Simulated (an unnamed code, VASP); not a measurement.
Two plane-wave programs on CaCdO2

```xyz
8
Lattice="-3.3438 0.0000 0.0000 0.0000 -3.3438 0.0000 0.0000 0.0000 9.4389" Properties=species:S:1:pos:R:3 pbc="T T T"
Ca    0.0000    0.0000    0.0000
Ca   -1.6719   -1.6719    7.0448
O    -1.6719   -1.6719    0.0000
O     0.0000    0.0000    7.0448
O    -1.6719   -1.6719    4.6507
O     0.0000    0.0000    2.3253
Cd    0.0000    0.0000    4.6507
Cd   -1.6719   -1.6719    2.3253
```

Alike in both runs: task single point; functional PBEsol; k mesh 8 × 8 × 4; occupations gaussian, width 0.05 eV; no spin polarisation.

|  | VASP | unnamed code |
| --- | --- | --- |
| version | VASP 6.6.1 | unnamed code |
| potentials or method | VASP PAW PBE potentials, release 64 (Ca_sv, O, Cd), cutoff 520 eV | scalar-relativistic, plane waves, PAW |
| valence electrons in the cell | 68 | 84 |

```csv
,VASP,unnamed code,unnamed code less VASP
gap on the k mesh at the Fermi level (eV),1.03,1.04,+0.012
least direct gap on the mesh (eV),1.77,1.79,+0.024
pressure (GPa),1.1,0.0,-1.08
rms of the force components (eV/Å),0.186,0.182,-0.0040
```

VASP's potentials were made for PBE, not for PBEsol. With one functional, cell and mesh, what is left measures potentials, basis and numerics. VASP's potentials hold 68 valence electrons a cell and the unnamed code's 84, so a difference there can come from the potentials and not from the codes.

Time and hardware:

- unnamed code: 9.5 s of wall time on 4 threads of an Intel Xeon at 2.7 GHz, started by `dft run input.yaml --threads 4 --pin off --max-ram 8192MiB --backend cpu --events-out ev --progress --plain --runs-dir out`.

Each time is that of a single run on a shared host, so it is rough. A time includes anything else that the run computed. The unnamed code was a development build. These times show the scale of the cost.
